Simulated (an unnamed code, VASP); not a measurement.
One calculation of Be2Pt, two programs

```xyz
6
Lattice="-1.5271 1.5271 7.1719 1.5271 -1.5271 7.1719 1.5271 1.5271 -7.1719" Properties=species:S:1:pos:R:3 pbc="T T T"
Be    0.0000    0.0000    6.0991
Be    1.5271    0.0000    2.5131
Be    1.5271    0.0000    4.6587
Be    0.0000    0.0000    8.2446
Pt    0.0000    0.0000    0.0000
Pt    0.0000    1.5271    3.5859
```

Alike in both runs: functional PBE; k mesh 18 × 18 × 18; occupations gaussian, width 0.1 eV; no spin polarisation.

The unnamed code relaxed the structure, and its values are those at the end. VASP's run is a single point on that final structure, the one shown.

|  | VASP | unnamed code |
| --- | --- | --- |
| version | VASP 6.6.1 | unnamed code |
| potentials or method | VASP PAW PBE potentials, release 64 (Be, Pt) | scalar-relativistic, plane waves, PAW |
| plane-wave cutoff (eV) | 600 | 420 |
| valence electrons in the cell | 28 | 44 |

|  | VASP | unnamed code | unnamed code less VASP |
| --- | --- | --- | --- |
| gap on the k mesh at the Fermi level (eV) | none | none | - |
| pressure (GPa) | 0.0 | 0.0 | -0.01 |

A gap of «none» marks a metal or a gap that the smearing closes. VASP's potentials hold 28 valence electrons a cell and the unnamed code's 44, so a difference there can come from the potentials and not from the codes.

Neither program's run includes spin-orbit coupling.

How long it took:

|  | unnamed code | VASP |
| --- | --- | --- |
| wall time | 173 s | not given |
| run on | 1 thread | 1 core |
| processor | Intel Xeon Platinum 8488C (Sapphire Rapids) | Intel Xeon 6975P-C (Granite Rapids) |
| launch command | `dft run input.yaml --threads 1 --pin off --max-ram 2560MiB --backend cpu --events-out ev --progress --plain --runs-dir out` | `mpirun -np 1 vasp_std > vasp.out` |

Each time is that of a single run on a shared host, so it is rough. The unnamed code's time covers its whole relaxation, of 4 steps. The unnamed code was a development build. These times show the scale of the cost.
